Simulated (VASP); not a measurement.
Write the native input for VASP 6.6.1 that does the following.

```yaml
Task: single point
Functional: PBEsol
Potentials_or_basis: VASP PAW PBE potentials, release 64 (Zr_sv, O)
Cutoff: 600 eV
k_mesh: 6 × 6 × 6
Occupations: tetrahedron
Spin: no spin polarisation
Dipole_correction: no
Further_INCAR_settings: ALGO = Normal; EDIFF = 1e-06; NBANDS = 33
```

The structure of ZrO2 lies in POSCAR:

```
ZrO2
1.0
   -2.0069462706      2.0069462706      5.3475288955
    2.0069462706     -2.0069462706      5.3475288955
    2.0069462706      2.0069462706     -5.3475288955
Zr O
2 4
Direct
    0.7500000000      0.2500000000      0.5000000000
    0.0000000000      0.0000000000      0.0000000000
    0.5486260731      0.0486260731      0.5000000000
    0.7986260731      0.7986260731      0.0000000000
    0.2013739269      0.2013739269      0.0000000000
    0.9513739269      0.4513739269      0.5000000000
```

The input as run:

INCAR

```
ALGO     = Normal         # electronic algorithm
EDIFF    = 1E-6           # SCF threshold, eV
ENCUT    = 600            # plane-wave cutoff, eV
GGA      = PS             # functional
GGA_COMPAT= False        
ISIF     = 2              # what is computed and relaxed
ISMEAR   = -5             # smearing method
LASPH    = True           # aspherical terms in the spheres
LCHARG   = False          # write CHGCAR
LREAL    = False          # projectors in reciprocal space
LWAVE    = False          # write WAVECAR
NBANDS   = 33             # bands
NELM     = 120            # most SCF steps
PREC     = Accurate       # precision mode
SIGMA    = 0.1            # smearing width, eV
```

KPOINTS

```
k-points
0
Gamma
  6 6 6
```

Potentials or basis: VASP PAW PBE potentials, release 64 (Zr_sv, O).

Command:

```bash
$ cat potpaw_PBE.64/Zr_sv/POTCAR potpaw_PBE.64/O/POTCAR > POTCAR
$ mpirun -np 1 vasp_std > vasp.out
```

It gave:

| Property | Result |
| --- | --- |
| Pressure | -2.0 GPa |
| Largest force | 0.043 eV/Å |
| Band gap on the k mesh | 3.87 eV (least direct gap 4.08 eV) |

Caveat: the PAW data sets were made with another functional, which shifts forces and pressure a little.

Run time: 4.8 min on 1 thread of Intel Xeon 8259CL (shared host), peak memory 0.35 GiB.
